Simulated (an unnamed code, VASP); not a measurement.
Ir in VASP and in the unnamed code

The input INCAR:

```
PREC = Accurate
ENCUT = 500
EDIFF = 1E-6
ISMEAR = 0
SIGMA = 0.15
LREAL = F
LASPH = T
NELM = 120
ALGO = Normal
ISIF = 2
LWAVE = F
LCHARG = F
NBANDS = 24
GGA_COMPAT = F
```

File KPOINTS:

```
regular mesh
0
Gamma
  21 21 12
```

POSCAR

```
Ir
1.0
    2.7052421934      0.0000000000      0.0000000000
   -1.3526210967      2.3428084629      0.0000000000
    0.0000000000      0.0000000000      4.3862377053
Ir
2
Direct
    0.6666666667      0.3333333333      0.7500000000
    0.3333333333      0.6666666667      0.2500000000
```

Input for the unnamed code:

```yaml
crystal:
  lattice:
    - [2.7052421934, 0.0, 0.0]
    - [-1.3526210967, 2.3428084629, 0.0]
    - [0.0, 0.0, 4.3862377053]
  atoms:
    - { symbol: Ir, position: [0.6666666667, 0.3333333333, 0.75] }
    - { symbol: Ir, position: [0.3333333333, 0.6666666667, 0.25] }
basis:
  ecutwfc: 420
kpoints:
  mp_grid: { grid: [21, 21, 12] }
hamiltonian:
  xc: lda
  pseudopotentials: { kind: paw, paw: { folder: soft_1 } }
scf:
  occupations: { method: gaussian, width: 0.15 }
output:
  forces: true
  stress: true
  eigenvalues: true
```

Alike in both runs: task single point; functional LDA; k mesh 21 × 21 × 12; occupations gaussian, width 0.15 eV; no spin polarisation.

```csv
,VASP,unnamed code
version,VASP 6.6.1,unnamed code
potentials or method,"VASP PAW LDA potentials, release 64 (Ir_sv_GW), cutoff 500 eV","scalar-relativistic, plane waves, PAW"
valence electrons in the cell,34,34
```

|  | VASP | unnamed code | unnamed code less VASP |
| --- | --- | --- | --- |
| gap on the k mesh at the Fermi level (eV) | none | none | - |
| pressure (GPa) | -1.7 | 0.1 | +1.75 |
| traceless stress, the component that is largest in VASP (GPa) | 0.27 | 0.30 | +0.029 |

LDA's correlation is that of Perdew and Zunger in VASP and of Perdew and Wang (1992) in the unnamed code. A gap of «none» marks a metal or a gap that the smearing closes.

Spin-orbit coupling is off throughout.

Time and hardware:

- unnamed code: 9.3 s of wall time on 2 threads of an Arm Neoverse N1, started by `dft run input.yaml --threads 2 --pin off --max-ram 4096MiB --backend cpu --events-out ev --progress --plain --runs-dir out`.

Each time is that of a single run on a host shared with other jobs, which can slow it. A time includes anything else that the run computed. The unnamed code was a development build. These times show the scale of the cost.
